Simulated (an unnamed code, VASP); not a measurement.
**Two plane-wave programs on ZnCd4S**

INCAR

```
PREC = Accurate
ENCUT = 600
EDIFF = 1E-7
ISMEAR = 0
SIGMA = 0.1
LREAL = False
LASPH = True
NELM = 80
ALGO = Normal
ISIF = 3
LWAVE = False
LCHARG = False
GGA = PE
IBRION = 2
NSW = 90
EDIFFG = -0.04
```

KPOINTS

```
regular mesh
0
Gamma
  4 4 4
```

POSCAR

```
ZnCd4S
1.0
    4.3634701400      0.0000000000      0.0000000000
    0.0000000000      4.3634701400      0.0000000000
    0.0000000000      0.0000000000      6.1783563000
Zn Cd S
1 4 1
Direct
    0.0000000000      0.0000000000      0.0000000000
    0.5000000000      0.0000000000      0.7458124800
    0.0000000000      0.5000000000      0.2541875200
    0.5000000000      0.0000000000      0.2541875200
    0.0000000000      0.5000000000      0.7458124800
    0.5000000000      0.5000000000      0.5000000000
```

Input for the unnamed code:

```yaml
crystal:
  lattice:
    - [4.36347014, 0.0, 0.0]
    - [0.0, 4.36347014, 0.0]
    - [0.0, 0.0, 6.1783563]
  atoms:
    - { symbol: Zn, position: [0.0, 0.0, 0.0] }
    - { symbol: Cd, position: [0.5, 0.0, 0.74581248] }
    - { symbol: Cd, position: [0.0, 0.5, 0.25418752] }
    - { symbol: Cd, position: [0.5, 0.0, 0.25418752] }
    - { symbol: Cd, position: [0.0, 0.5, 0.74581248] }
    - { symbol: S, position: [0.5, 0.5, 0.5] }
basis:
  ecutwfc: 420
kpoints:
  mp_grid: { grid: [4, 4, 4] }
hamiltonian:
  xc: pbe
scf:
  occupations: { method: gaussian, width: 0.1 }
  lower_state_search: "off"
output:
  forces: true
  stress: true
  eigenvalues: true
relax:
  adjacent_minimum: "off"
  f_tol: 0.04
  max_steps: 70
  cell: { stress_tol: 0.4 }
```

Change from the starting cell: species swapped into the GdYH4 type (P4/mmm, No. 123).

Alike in both runs: task relaxation of cell and atoms; functional PBE; k mesh 4 × 4 × 4; occupations gaussian, width 0.1 eV; no spin polarisation.

|  | VASP | unnamed code |
| --- | --- | --- |
| version | VASP 6.6.1 | unnamed code |
| potentials or method | VASP PAW PBE potentials, release 64 (Zn, Cd, S), cutoff 600 eV | scalar-relativistic, plane waves, PAW |
| valence electrons in the cell | 66 | 98 |

|  | VASP | unnamed code | unnamed code less VASP |
| --- | --- | --- | --- |
| gap on the k mesh at the Fermi level, each at its own relaxed structure (eV) | none | none | - |
| relaxed volume (Å³/atom) | 23.55 | 23.57 | +0.025 |
| relaxed cell length with the largest relative difference (Å) | 7.176 | 7.157 | -0.0185 |

A gap of «none» marks a metal or a gap that the smearing closes. VASP's potentials hold 66 valence electrons a cell and the unnamed code's 98, so a difference there can come from the potentials and not from the codes.

Noted on VASP's run: the volume moved by over 15 %.

How long it took:

|  | unnamed code | VASP |
| --- | --- | --- |
| wall time | 75 s | not given |
| run on | 1 thread | 1 core |
| processor | Arm Neoverse V1 | Intel Xeon 6975P-C (Granite Rapids) |
| launch command | `dft run input.yaml --threads 1 --pin off --max-ram 2560MiB --backend cpu --events-out ev --progress --plain --runs-dir out` | `mpirun -np 1 vasp_std > vasp.out` |

Each time is that of a single run on a shared host, so it is rough. The unnamed code's time covers its whole relaxation, of 8 steps. The unnamed code was a development build.
